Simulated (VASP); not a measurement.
Input of a VASP 6.6.1 run:

Contents of INCAR:

```
PREC     = Accurate       # precision mode
ENCUT    = 520            # plane-wave cutoff, eV
EDIFF    = 1E-6           # SCF threshold, eV
ISMEAR   = 0              # smearing method
SIGMA    = 0.15           # smearing width, eV
LREAL    = F              # projectors in reciprocal space
LASPH    = T              # aspherical terms in the spheres
NELM     = 100            # most SCF steps
ALGO     = Normal         # electronic algorithm
ISIF     = 2              # what is computed and relaxed
LWAVE    = F              # write WAVECAR
LCHARG   = F              # write CHGCAR
GGA      = PS             # functional
NBANDS   = 16             # bands
```

File KPOINTS:

```
regular mesh
0
Gamma
  16 16 16
```

Contents of POSCAR:

```
CoSi2
1.0
    0.0000000000      2.6562539720      2.6562539720
    2.6562539720      0.0000000000      2.6562539720
    2.6562539720      2.6562539720      0.0000000000
Co Si
1 2
Direct
    0.0000000000      0.0000000000      0.0000000000
    0.2641176259      0.2358823741      0.2641176259
    0.7641176259      0.7358823741      0.7641176259
```

Potentials or basis: VASP PAW PBE potentials, release 64 (Co, Si).

Command:

```console
$ cat potpaw_PBE.64/Co/POTCAR potpaw_PBE.64/Si/POTCAR > POTCAR
$ mpirun -np 1 vasp_std > vasp.out
```

(1) What does it give for the largest force?

(2) Predict the pressure.

(3) What does it give for the band gap on the k mesh?

## Answers

(1) 0.946 eV/Å.

(2) 0.5 GPa.

(3) zero (an odd number of electrons rules out a gap without spin polarisation).

Caveat: the cell differs from its parent crystal (all Si atoms moved +0.075 Å, as atom 2 along Cartesian [0 1 0]); the PAW data sets were made with another functional, which shifts forces and pressure a little; the run has no spin polarisation.

The PBEsol single point behind this (3 atoms in its input) took 4.2 min of wall time on one MPI rank of Intel Xeon 8259CL. The host was shared with other jobs.
